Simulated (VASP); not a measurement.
# B7P7 in VASP: single point with PBE

Aim: the single point of B7P7 with PBE.

All numbers are computed with VASP 6.6.1; they aren't measurements. Logs are shortened: lines on timing, memory, paths and dates and some standing lists are left out, and cuts for length are marked.

## (1) The cell of the first run

The cell holds a cluster in a box, 14 atoms: a = 13.300 Å, b = 12.500 Å, c = 12.400 Å, α = 90.00°, β = 90.00°, γ = 90.00°.

## (2) Single point, PBE, collinear spin

INCAR reads:

```
SYSTEM = BP
ALGO = Normal
EDIFF = 1E-6
ENCUT = 520
GGA = PE
ISIF = 2
ISMEAR = 0
ISPIN = 2
LASPH = .TRUE.
LCHARG = .FALSE.
LORBIT = 11
LREAL = .FALSE.
LWAVE = .FALSE.
MAGMOM = 0.4 0.4 0.4 0.4 0.4 0.4 0.4 0.4 0.4 0.4 0.4 0.4 0.4 0.4
NBANDS = 45
NELM = 150
PREC = Accurate
SIGMA = 0.05
```

KPOINTS reads:

```
k-points
0
G
  1 1 1
  0 0 0
```

POSCAR reads:

```
BP
1.0
   13.3000000000      0.0000000000      0.0000000000
    0.0000000000     12.5000000000      0.0000000000
    0.0000000000      0.0000000000     12.4000000000
B P
7 7
Direct
    0.4311953730      0.3867797286      0.4313938142
    0.3314467126      0.5668550712      0.4444110970
    0.6592168727      0.3641441965      0.4714670991
    0.5282355665      0.5637153590      0.4312994195
    0.3669516961      0.4672487506      0.6123177566
    0.5662030069      0.4224435981      0.5578363544
    0.4308718512      0.5841000610      0.6119752673
    0.4352909447      0.3420417791      0.5774089796
    0.2910603546      0.5923456268      0.5879227776
    0.6987376124      0.3410664936      0.5999323347
    0.5670257019      0.5831863814      0.5770917097
    0.3320418681      0.4558588585      0.3411514226
    0.5681014603      0.4203893470      0.3747502762
    0.4224904262      0.6207847742      0.3410540756
```

Potentials or basis: VASP PAW PBE potentials, release 64 (B, P).

Run with:

```console
cat potpaw_PBE.64/B/POTCAR potpaw_PBE.64/P/POTCAR > POTCAR
mpirun -np 1 vasp_gam > vasp.out
```

OUTCAR:

```text
SYSTEM = BP
   EDIFF = 1E-6
   ENCUT = 520
   GGA = PE
   ISIF = 2
   ISMEAR = 0
   ISPIN = 2
   LASPH = .TRUE.
   LORBIT = 11
   LREAL = .FALSE.
   NELM = 150
   PREC = Accurate

 ion  position               nearest neighbor table
   1  0.431  0.387  0.431-   8 1.90  12 1.93  13 2.00
   2  0.331  0.567  0.444-   9 1.89  14 1.89  12 1.89
   3  0.659  0.364  0.471-  10 1.70   6 1.79  13 1.84
   4  0.528  0.564  0.431-  11 1.90  14 1.93  13 2.00
   5  0.367  0.467  0.612-   7 1.69   8 1.86   9 1.89
   6  0.566  0.422  0.558-   3 1.79  11 2.02   8 2.02  10 2.10  13 2.27
   7  0.431  0.584  0.612-   5 1.69  11 1.86   9 1.89
   8  0.435  0.342  0.577-   5 1.86   1 1.90   6 2.02
   9  0.291  0.592  0.588-   5 1.89   2 1.89   7 1.89
  10  0.699  0.341  0.600-   3 1.70   6 2.10
  11  0.567  0.583  0.577-   7 1.86   4 1.90   6 2.02
  12  0.332  0.456  0.341-   2 1.89   1 1.93  14 2.39
  13  0.568  0.420  0.375-   3 1.84   4 2.00   1 2.00   6 2.27
  14  0.422  0.621  0.341-   2 1.89   4 1.93  12 2.39

  LATTYP: Found a simple orthorhombic cell.
 ALAT       =    12.4000000000
 B/A-ratio  =     1.0080645161
 C/A-ratio  =     1.0725806452

  Lattice vectors:

 A1 = (   0.0000000000,   0.0000000000, -12.4000000000)
 A2 = (   0.0000000000,  12.5000000000,   0.0000000000)
 A3 = (  13.3000000000,   0.0000000000,   0.0000000000)

Analysis of symmetry for initial positions (statically):
=====================================================================
 Subroutine PRICEL returns:
 Original cell was already a primitive cell.

 Routine SETGRP: Setting up the symmetry group for a
 simple orthorhombic supercell.

 Subroutine GETGRP returns: Found  1 space group operations
 (whereof  1 operations were pure point group operations)
 out of a pool of  8 trial point group operations.

The static configuration has the point symmetry C_1 .

Analysis of symmetry for dynamics (positions and initial velocities):
=====================================================================
 Subroutine PRICEL returns:
 Original cell was already a primitive cell.

 Routine SETGRP: Setting up the symmetry group for a
 simple orthorhombic supercell.

 Subroutine GETGRP returns: Found  1 space group operations
 (whereof  1 operations were pure point group operations)
 out of a pool of  8 trial point group operations.

The dynamic configuration has the point symmetry C_1 .

Analysis of structural, dynamic, and magnetic symmetry:
=====================================================================
 Subroutine PRICEL returns:
 Original cell was already a primitive cell.

 Routine SETGRP: Setting up the symmetry group for a
 simple orthorhombic supercell.

 Subroutine GETGRP returns: Found  1 space group operations
 (whereof  1 operations were pure point group operations)
 out of a pool of  8 trial point group operations.

The overall configuration has the point symmetry C_1 .

 Subroutine INISYM returns: Found  1 space group operations
 (whereof  1 operations are pure point group operations),
 and found     1 'primitive' translations

----------------------------------------------------------------------------------------

                                     Primitive cell

  volume of cell :    2061.5000

  direct lattice vectors                    reciprocal lattice vectors
    13.300000000  0.000000000  0.000000000     0.075187970  0.000000000  0.000000000
     0.000000000 12.500000000  0.000000000     0.000000000  0.080000000  0.000000000
     0.000000000  0.000000000 12.400000000     0.000000000  0.000000000  0.080645161

  length of vectors
    13.300000000 12.500000000 12.400000000     0.075187970  0.080000000  0.080645161

  position of ions in fractional coordinates (direct lattice)
     0.431195373  0.386779729  0.431393814
     0.331446713  0.566855071  0.444411097
     0.659216873  0.364144196  0.471467099
     0.528235567  0.563715359  0.431299420
[... 75 lines left out ...]
   EDIFF  = 0.1E-05   stopping-criterion for ELM
   LREAL  =      F    real-space projection
   EDIFFG = 0.1E-04   stopping-criterion for IOM
   NSW    =      0    number of steps for IOM
   IBRION =     -1    ionic relax: 0-MD 1-quasi-New 2-CG
   NFREE  =      0    steps in history (QN), initial steepest desc. (CG)
   ISIF   =      2    stress and relaxation
   ISYM   =      2    0-nonsym 1-usesym 2-fastsym
   POTIM  = 0.5000    time-step for ionic-motion
   TEBEG  =    0.0;   TEEND  =   0.0 temperature during run
   PSTRESS=    0.0 pullay stress
   NELECT =      56.0000    total number of electrons
   NUPDOWN=      -1.0000    fix difference up-down
   EMIN   =  10.00;   EMAX   =-10.00  energy-range for DOS
   EFERMI =   0.00;   METHOD = LEGACY
   ISMEAR =     0;   SIGMA  =   0.05  broadening in eV -4-tet -1-fermi 0-gaus
   EFERMI_NEDOS =   21; number of points for ismear=-14 and -15
   IALGO  =     38    algorithm
   IMIX   =      4    mixing-type and parameters
     AMIX     =   0.40;   BMIX     =  1.00
     AMIX_MAG =   1.60;   BMIX_MAG =  1.00
  volume/ion in A,a.u.               =     147.25       993.69
  Fermi-wavevector in a.u.,A,eV,Ry     =   0.492126  0.929983  3.295169  0.242188
  Thomas-Fermi vector in A             =   1.495864
   LORBIT       =     11    0 simple, 1 ext, 2 COOP (PROOUT), +10 PAW based schemes
   GGA     = PE    functional components
   LHFCALC =     F    Hartree Fock is set to
   AEXX    =    0.0000 exact exchange contribution
   IVDW    =     0    specifies the selected vdW correction
   LEPSILON=     F    determine dielectric tensor
   LRPA    =     F    only Hartree local field effects (RPA)
 spin polarized calculation
 Gauss-broadening in eV      SIGMA  =   0.05
  energy-cutoff  :      520.00
  volume of cell :     2061.50
 maximum number of plane-waves:     27733
 NGX is ok and might be reduce to    98
   NGX = 49   NGY = 47   NGZ = 47

 number of electron      56.0000000 magnetization       0.0000033

 number of electron      56.0000000 magnetization      -0.0000457

 Free energy of the ion-electron system (eV)
  ---------------------------------------------------
  ext. energy  EPLUGINS =         0.00000000
  ---------------------------------------------------
  free energy    TOTEN  =       -76.15126441 eV

  energy without entropy =      -76.15126441  energy(sigma->0) =      -76.15126441

 E-fermi :  -4.3529     XC(G=0):  -1.7532

 val. band max:       -4.6142037843   @ k =   0.0000   0.0000   0.0000
 cond. band min:      -3.5590782865   @ k =   0.0000   0.0000   0.0000
 fundamental gap:      1.0551254978
 Fermi energy:        -4.3529475002

 spin component 1

 k-point     1 :       0.0000    0.0000    0.0000
  band No.  band energies     occupation
      1     -18.2880      1.00000
      2     -17.0425      1.00000
      3     -16.5212      1.00000
      4     -15.4091      1.00000
      5     -15.2210      1.00000
      6     -14.7695      1.00000
[... 32 lines left out ...]
     39       0.0656      0.00000
     40       0.1760      0.00000
 Fermi energy:        -4.3529475002

 spin component 2

 k-point     1 :       0.0000    0.0000    0.0000
  band No.  band energies     occupation
      1     -18.2880      1.00000
      2     -17.0425      1.00000
      3     -16.5212      1.00000
      4     -15.4091      1.00000
      5     -15.2210      1.00000
      6     -14.7695      1.00000
[... 32 lines left out ...]
     39       0.0644      0.00000
     40       0.1758      0.00000
 [bands above 40 left out]

------------------------ aborting loop because EDIFF is reached ----------------------------------------

  FORCE on cell =-STRESS in cart. coord.  units (eV):
  Direction    XX          YY          ZZ          XY          YZ          ZX
  --------------------------------------------------------------------------------------
  -------------------------------------------------------------------------------------
  Total       -0.2860471     -0.1986718     -0.2550683      0.0561273      0.0206909     -0.0469269
  in kB       -0.2223129     -0.1544058     -0.1982365      0.0436216      0.0160808     -0.0364711
  external PRESSURE =      -0.1916518 kB  Pullay stress =       0.0000000 kB

 VOLUME and BASIS-vectors are now :
 -----------------------------------------------------------------------------
  energy-cutoff  :      520.00
  volume of cell :     2061.50
      direct lattice vectors                 reciprocal lattice vectors
    13.300000000  0.000000000  0.000000000     0.075187970  0.000000000  0.000000000
     0.000000000 12.500000000  0.000000000     0.000000000  0.080000000  0.000000000
     0.000000000  0.000000000 12.400000000     0.000000000  0.000000000  0.080645161

 POSITION                                       TOTAL-FORCE (eV/Angst)
 -----------------------------------------------------------------------------------
      5.73490      4.83475      5.34928         0.000008     -0.001506      0.011898
      4.40824      7.08569      5.51070         0.003592     -0.004854     -0.002258
      8.76758      4.55180      5.84619        -0.001805      0.002327      0.007508
      7.02553      7.04644      5.34811        -0.003942     -0.002309      0.012352
      4.88046      5.84061      7.59274        -0.013428     -0.020047     -0.008906
      7.53050      5.28054      6.91717        -0.004414      0.001800     -0.009780
      5.73060      7.30125      7.58849         0.012951      0.021105     -0.006941
      5.78937      4.27552      7.15987        -0.006354      0.025019     -0.009541
      3.87110      7.40432      7.29024         0.038881     -0.021675     -0.004446
      9.29321      4.26333      7.43916        -0.020936      0.009778     -0.028746
      7.54144      7.28983      7.15594        -0.023087     -0.006371     -0.011243
      4.41616      5.69824      4.23028         0.024429      0.029161      0.012101
      7.55575      5.25487      4.64690         0.009080     -0.002029      0.029454
      5.61912      7.75981      4.22907        -0.014975     -0.030399      0.008550
 -----------------------------------------------------------------------------------
    total drift:                                0.000114      0.000360      0.000224

  FREE ENERGIE OF THE ION-ELECTRON SYSTEM (eV)
  ---------------------------------------------------
  free  energy   TOTEN  =       -76.1512644096 eV

  energy  without entropy=      -76.1512644096  energy(sigma->0) =      -76.15126441

 total charge

# of ion       s       p       d       tot
------------------------------------------
    1        0.716   1.065   0.000   1.781
    2        0.721   1.133   0.000   1.854
    3        0.748   1.221   0.000   1.969
    4        0.716   1.066   0.000   1.781
    5        0.744   1.115   0.000   1.860
    6        0.670   1.060   0.000   1.731
    7        0.744   1.114   0.000   1.859
    8        1.047   1.513   0.000   2.560
    9        1.061   1.490   0.000   2.552
   10        1.095   1.427   0.000   2.522
   11        1.047   1.513   0.000   2.560
   12        1.074   1.435   0.000   2.509
   13        1.048   1.501   0.000   2.549
   14        1.074   1.435   0.000   2.509
--------------------------------------------------
tot         12.504  18.089   0.000  30.593

 magnetization (x)

# of ion       s       p       d       tot
------------------------------------------
    1        0.000   0.000   0.000   0.000
    2       -0.000   0.000   0.000   0.000
    3        0.000   0.000   0.000   0.000
    4        0.000   0.000   0.000   0.000
    5        0.000   0.000   0.000   0.000
    6        0.000   0.000   0.000   0.000
    7        0.000   0.000   0.000   0.000
    8        0.000   0.000   0.000   0.000
    9        0.000   0.000   0.000   0.000
   10        0.000   0.000   0.000   0.000
   11        0.000   0.000   0.000   0.000
   12        0.000   0.000   0.000   0.000
   13        0.000   0.000   0.000   0.000
   14        0.000   0.000   0.000   0.000
--------------------------------------------------
tot          0.000   0.000   0.000   0.000
```

It took 11 min on 1 thread of Intel Xeon 6975P-C (Granite Rapids), shared host; peak memory 2.1 GiB.

Results:

```yaml
Free_energy: -76.1513 eV
Largest_force: 0.045 eV/Å
Gap_between_the_frontier_levels: 1.06 eV
Net_moment: 0.00 μB per cell
Valence_electrons_inside_the_program's_atomic_spheres: B 1.78, 1.85, 1.97, 1.86, 1.73 (each value once); P 2.56, 2.55, 2.52, 2.51 (each value once)
```

Forces on the atoms (eV/Å):
```
B    0.000 -0.002  0.012
B    0.004 -0.005 -0.002
B   -0.002  0.002  0.008
B   -0.004 -0.002  0.012
B   -0.013 -0.020 -0.009
B   -0.004  0.002 -0.010
B    0.013  0.021 -0.007
P   -0.006  0.025 -0.010
P    0.039 -0.022 -0.004
P   -0.021  0.010 -0.029
P   -0.023 -0.006 -0.011
P    0.024  0.029  0.012
P    0.009 -0.002  0.029
P   -0.015 -0.030  0.009
```

Levels at points of the mesh, in eV from the valence-band top:
Spin up:
| k point | band 24 | band 25 | band 26 | band 27 | band 28 | band 29 | band 30 | band 31 | band 32 | band 33 |
| --- | --- | --- | --- | --- | --- | --- | --- | --- | --- | --- |
| (0.00, 0.00, 0.00) | -1.06 | -0.97 | -0.43 | -0.25 | 0.00 | 1.06 | 1.76 | 2.43 | 2.51 | 3.10 |
Spin down:
| k point | band 25 | band 26 | band 27 | band 28 | band 29 | band 30 | band 31 | band 32 |
| --- | --- | --- | --- | --- | --- | --- | --- | --- |
| (0.00, 0.00, 0.00) | -0.97 | -0.43 | -0.25 | 0.00 | 1.06 | 1.76 | 2.43 | 2.51 |
